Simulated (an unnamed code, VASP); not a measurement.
# YZnC4N4: VASP beside the unnamed code

The input INCAR:

```
ALGO = Normal
EDIFF = 1E-6
EDIFFG = -0.04
ENCUT = 600
GGA = PE
IBRION = 2
ISIF = 3
ISMEAR = 0
LASPH = T
LCHARG = F
LREAL = F
LWAVE = F
NELM = 100
NSW = 90
PREC = Accurate
SIGMA = 0.1
```

Contents of KPOINTS:

```
k-points
0
Gamma
  4 4 4
```

File POSCAR:

```
YZnC4N4
1.0
    3.7359986800     -3.8687330000      0.0000000000
    3.7359986800      3.8687330000      0.0000000000
    0.0000000000      0.0000000000      7.4719973600
Y Zn C N
1 1 4 4
Direct
    0.0000000000      0.0000000000      0.0000000000
    0.5000000000      0.5000000000      0.5000000000
    0.8007002900      0.8007002900      0.8007002900
    0.1992997100      0.1992997100      0.1992997100
    0.8007002900      0.8007002900      0.1992997100
    0.1992997100      0.1992997100      0.8007002900
    0.6899782300      0.6899782300      0.6899782300
    0.3100217700      0.3100217700      0.3100217700
    0.6899782300      0.6899782300      0.3100217700
    0.3100217700      0.3100217700      0.6899782300
```

Input for the unnamed code:

```yaml
crystal:
  lattice:
    - [3.73599868, -3.868733, 0.0]
    - [3.73599868, 3.868733, 0.0]
    - [0.0, 0.0, 7.47199736]
  atoms:
    - { symbol: "Y", position: [0.0, 0.0, 0.0] }
    - { symbol: Zn, position: [0.5, 0.5, 0.5] }
    - { symbol: C, position: [0.80070029, 0.80070029, 0.80070029] }
    - { symbol: C, position: [0.19929971, 0.19929971, 0.19929971] }
    - { symbol: C, position: [0.80070029, 0.80070029, 0.19929971] }
    - { symbol: C, position: [0.19929971, 0.19929971, 0.80070029] }
    - { symbol: "N", position: [0.68997823, 0.68997823, 0.68997823] }
    - { symbol: "N", position: [0.31002177, 0.31002177, 0.31002177] }
    - { symbol: "N", position: [0.68997823, 0.68997823, 0.31002177] }
    - { symbol: "N", position: [0.31002177, 0.31002177, 0.68997823] }
basis:
  ecutwfc: 420
kpoints:
  mp_grid: { grid: [4, 4, 4] }
hamiltonian:
  xc: pbe
scf:
  occupations: { method: gaussian, width: 0.1 }
  lower_state_search: "off"
output:
  forces: true
  stress: true
  eigenvalues: true
relax:
  adjacent_minimum: "off"
  f_tol: 0.04
  max_steps: 70
  cell: { stress_tol: 0.4 }
```

Alike in both runs: task relaxation of cell and atoms; functional PBE; k mesh 4 × 4 × 4; occupations gaussian, width 0.1 eV; no spin polarisation.

|  | VASP | unnamed code |
| --- | --- | --- |
| version | VASP 6.6.1 | unnamed code |
| potentials or method | VASP PAW PBE potentials, release 64 (Y_sv, Zn, C, N) | scalar-relativistic, plane waves, PAW |
| plane-wave cutoff (eV) | 600 | 420 |
| valence electrons in the cell | 59 | 59 |

```tsv
	VASP	unnamed code	unnamed code less VASP
gap on the k mesh at the Fermi level, each at its own relaxed structure (eV)	none	none	-
relaxed volume (Å³/atom)	22.37	22.35	-0.022
relaxed length of the cell vector where the two differ most in proportion (Å)	8.140	8.103	-0.0375
```

A gap of «none» marks a metal or a gap that the smearing closes.

Noted on VASP's run: the standard files for N, O and F lose accuracy on very short bonds.

Run times:

|  | VASP | unnamed code |
| --- | --- | --- |
| wall time | not given | 63 s |
| run on | 1 core | 1 thread |
| processor | Intel Xeon 6975P-C (Granite Rapids) | Intel Xeon 6975P-C (Granite Rapids) |
| launch command | `mpirun -np 1 vasp_std > vasp.out` | `dft run input.yaml --threads 1 --pin off --max-ram 2560MiB --backend cpu --events-out ev --progress --plain --runs-dir out` |

Each run was timed once on a host shared with other jobs, which can slow it. The unnamed code's time covers its whole relaxation, of 10 steps. The unnamed code was a development build.
